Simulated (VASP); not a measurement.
# MnS: single point with PBE-based screened hybrid with 25 % exact exchange

The system is MnS.

```
Mn S
1.0
     0.00000    2.47346    2.47346
     2.47346    0.00000    2.47346
     2.47346    2.47346    0.00000
Mn S
1 1
Cartesian
  0.0000 0.0000 0.0000
  3.7102 3.7102 3.7102
```

```json
{
 "Program": "VASP 6.6.1",
 "Task": "single point",
 "Functional": "PBE-based screened hybrid with 25 % exact exchange",
 "Potentials or basis": "VASP PAW PBE potentials, release 64 (Mn_pv, S)",
 "Cutoff": "400 eV",
 "k mesh": "5 × 5 × 5",
 "Occupations": "fermi-dirac, width 0.05 eV",
 "Spin": "collinear spin, ferromagnetic start",
 "Starting moments": "[4.0, 0.0] μB",
 "Dipole correction": "no",
 "Grid for exact exchange (PRECFOCK)": "Normal",
 "Share of exact exchange": "0.25",
 "Further INCAR settings": "ALGO = Normal; EDIFF = 1e-06; NBANDS = 20",
 "Screening parameter": "0.3 1/Å"
}
```

```
Pressure                                              : 3.1 GPa
Net moment                                            : 0.00 μB per cell
Valence electrons inside the program's atomic spheres : Mn 12.04; S 3.79
```

Levels at points of the mesh, in eV from the Fermi level:
Spin up:
```
           k point  band 6  band 7  band 8  band 9  band 10  band 11  band 12  band 13
(0.00, 0.00, 0.00)   -5.35   -5.35   -2.22   -2.22     4.15     4.66     4.66     4.66
```
Spin down:
| k point | band 6 | band 7 | band 8 | band 9 | band 10 | band 11 | band 12 | band 13 |
| --- | --- | --- | --- | --- | --- | --- | --- | --- |
| (0.00, 0.00, 0.00) | -5.35 | -5.35 | -2.22 | -2.22 | 4.15 | 4.66 | 4.66 | 4.66 |

It took 21 min on 1 thread of Intel Xeon 8259CL, with other jobs on the host, peak memory 0.26 GiB.

Caveat: the k points lie up to 0.44 Å⁻¹ apart; the moments typed at the start vanished in this run; the PAW data sets were made with another functional, which shifts forces and pressure a little.
